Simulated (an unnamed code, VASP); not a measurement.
Ir in VASP and in the unnamed code

```
CELL_PARAMETERS angstrom
2.71887 0.00000 0.00000
-1.35943 2.35461 0.00000
0.00000 0.00000 24.87980
ATOMIC_POSITIONS crystal
Ir 0.83333 0.16667 0.32368
Ir 0.16667 0.83333 0.41096
Ir 0.50000 0.50000 0.50000
Ir 0.83333 0.16667 0.58904
Ir 0.16667 0.83333 0.67632
```

Alike in both runs: functional r2SCAN; k mesh 17 × 17 × 1; occupations fermi-dirac, width 0.05 eV; no spin polarisation.

The unnamed code relaxed the structure, and its values are those at the end. VASP's run is a single point on that final structure, the one shown.

|  | VASP | unnamed code |
| --- | --- | --- |
| version | VASP 6.6.1 | unnamed code |
| potentials or method | VASP PAW PBE potentials, release 64 (Ir_sv_GW) | PAW with the unnamed code's default frozen-core files, scalar-relativistic |
| plane-wave cutoff (eV) | 460 | 500 |
| valence electrons in the cell | 85 | 85 |

```tsv
	VASP	unnamed code	unnamed code less VASP
rms of the force components (eV/Å)	0.005	0.002	-0.0030
```

VASP's potentials were made for PBE, not for r2SCAN. The unnamed code's warnings: stress scf threshold loose, xc potential rough in thin density.

Spin-orbit coupling is off throughout.

Cost of the runs:

|  | VASP | unnamed code |
| --- | --- | --- |
| wall time | not given | 76 s |
| run on | 1 core | 2 threads |
| processor | Intel Xeon Platinum 8259CL (Skylake/Cascade Lake) | Intel Xeon 6975P-C (Granite Rapids) |
| launch command | `mpirun -np 1 vasp_std > vasp.out` | `dft run input.yaml --threads 2 --pin off --max-ram 4096MiB --backend cpu --events-out ev --progress --plain --runs-dir out` |

Each time is that of a single run on a shared host, so it is rough. The unnamed code's time covers its whole relaxation, of 5 steps. The unnamed code was a development build.
